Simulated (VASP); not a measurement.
Input of a VASP 6.6.1 run:

The input INCAR:

```
SYSTEM = Cs
ALGO = Normal ; EDIFF = 1E-6
ENCUT = 500 ; GGA = PE
GGA_COMPAT = .FALSE. ; ISIF = 2
ISMEAR = -1 ; LASPH = .TRUE.
LCHARG = .FALSE. ; LREAL = .FALSE.
LWAVE = .FALSE. ; NBANDS = 10
NELM = 120 ; PREC = Accurate
SIGMA = 0.008617333262145177
```

KPOINTS

```
k-points
0
G
  4 4 4
  0 0 0
```

Contents of POSCAR:

```
Cs
1.0
    3.1629862856     -4.5450155767      0.0000000000
    3.1629862856      4.5450155767      0.0000000000
   -2.6977335473      0.0000000000      4.6243832988
Cs
1
Direct
    0.0000000000      0.0000000000      0.5000000000
```

Potentials or basis: VASP PAW PBE potentials, release 64 (Cs_sv).

Command:

```bash
$ cat potpaw_PBE.64/Cs_sv/POTCAR > POTCAR
$ mpirun -np 1 vasp_std > vasp.out
```

(1) Estimate the pressure.

(2) Predict the band gap on the k mesh.

Answers

(1) -0.2 GPa.

(2) zero (an odd number of electrons rules out a gap without spin polarisation).

Caveat: spin-orbit coupling is left out, which moves the levels of the heavy elements.

The PBE single point behind this needed 18 s of wall time on one MPI rank of AMD EPYC 7R13 (Zen 3). The host was shared, so the time is rough.
